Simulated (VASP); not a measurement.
Write the native input for VASP 6.6.1 that does the following.

```yaml
Task: single point
Functional: LDA
Potentials_or_basis: VASP PAW LDA potentials, release 64 (Mo_sv, S)
Cutoff: 520 eV
k_mesh: 12 × 12 × 1
Occupations: fermi-dirac, width 0.02 eV
Spin: no spin polarisation
Dipole_correction: yes
Further_INCAR_settings: ALGO = Normal; EDIFF = 1e-07; NBANDS = 20
```

The structure of MoS2 lies in POSCAR:

```
MoS2
1.0
    3.1198698902      0.0000000000      0.0000000000
   -1.5599349451      2.7018865814      0.0000000000
    0.0000000000      0.0000000000     30.5725179208
Mo S
1 2
Direct
    0.3333333333      0.6666666667      0.2943820337
    0.6666666667      0.3333333333      0.3451820561
    0.6666666667      0.3333333333      0.2435820113
```

These files were run (other wordings do the same):

INCAR

```
ALGO = Normal ; DIPOL = 0.5 0.5 0.294
EDIFF = 1E-7 ; ENCUT = 520
IDIPOL = 3 ; ISIF = 2
ISMEAR = -1 ; LASPH = True
LCHARG = False ; LDIPOL = True
LREAL = False ; LWAVE = False
NBANDS = 20 ; NELM = 80
PREC = Accurate ; SIGMA = 0.02
```

KPOINTS

```
k-points
0
Gamma
  12 12 1
```

Potentials or basis: VASP PAW LDA potentials, release 64 (Mo_sv, S).

Command:

```sh
$ cat potpaw_LDA.64/Mo_sv/POTCAR potpaw_LDA.64/S/POTCAR > POTCAR
$ mpirun -np 1 vasp_std > vasp.out
```

Results of the run:

```yaml
Largest_force: 0.012 eV/Å
Band_gap_on_the_k_mesh: 1.87 eV
```

Wall time 3.4 min on 1 thread of Intel(R) Xeon(R) Platinum 8259CL CPU @ 2.50GHz (Skylake/Cascade Lake) (shared host), peak memory 0.33 GiB.
